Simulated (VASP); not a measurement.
TaN:

```
Ta N
1.0
     2.93800    0.00000    0.00000
    -1.46900    2.54438    0.00000
     0.00000    0.00000    2.88300
Ta N
1 1
Cartesian
  0.0000 1.6963 1.4415
  0.0000 0.0000 0.0000
```

| Item | Value |
| --- | --- |
| Program | VASP 6.6.1 |
| Task | relaxation of cell and atoms |
| Functional | B3LYP |
| Potentials or basis | VASP PAW PBE potentials, release 64 (Ta_pv, N) |
| Cutoff | 800 eV |
| k mesh | 5 × 5 × 5 |
| Occupations | fermi-dirac, width 0.05 eV |
| Spin | no spin polarisation |

At the start: pressure 7.9 GPa; volume 10.78 Å³/atom.

Task: Where does the relaxation end?

Result: Over 9 steps the energy falls by 5.6 meV/atom and the volume is 11.01 Å³/atom (+2.2 %); space group P-6m2 (No. 187, to 0.1 Å) before and after.

The path:
| step | energy change (eV) | largest force (eV/Å) | pressure (GPa) | volume (Å³) |
| --- | --- | --- | --- | --- |
| 1 | 0.0000 | 0.0000 | 7.87 | 21.55 |
| 2 | 0.0560 | 0.0000 | -16.73 | 23.24 |
| 3 | -0.0111 | 0.0000 | -0.13 | 22.03 |
| 4 | -0.0111 | 0.0000 | 0.00 | 22.02 |
| 5 | -0.0111 | 0.0000 | 0.15 | 22.01 |
| 6 | -0.0111 | 0.0000 | 0.16 | 22.02 |
| 7 | -0.0112 | 0.0000 | 0.16 | 22.01 |
| 8 | -0.0111 | 0.0000 | -0.24 | 22.04 |
| 9 | -0.0112 | 0.0000 | -0.01 | 22.02 |

Final structure:
```yaml
crystal:
  lattice:
    - [2.96007, 0.00000, 0.00000]
    - [-1.48004, 2.56350, 0.00000]
    - [0.00000, 0.00000, 2.90232]
  atoms:
    - { symbol: Ta, position: [0.33333, 0.66667, 0.50000] }
    - { symbol: N, position: [0.00000, 0.00000, 0.00000] }
```

Caveat: the k points lie up to 0.49 Å⁻¹ apart in the final cell; the PAW data sets were made with another functional, which shifts forces and pressure a little.

The B3LYP cell relaxation behind this (2 atoms in its input) needed 72 min of wall time on 8 MPI ranks of Intel Xeon Platinum 8259CL (Skylake/Cascade Lake). Launch command: `mpirun -np 8 vasp_std > vasp.out`. The host was shared with other jobs.
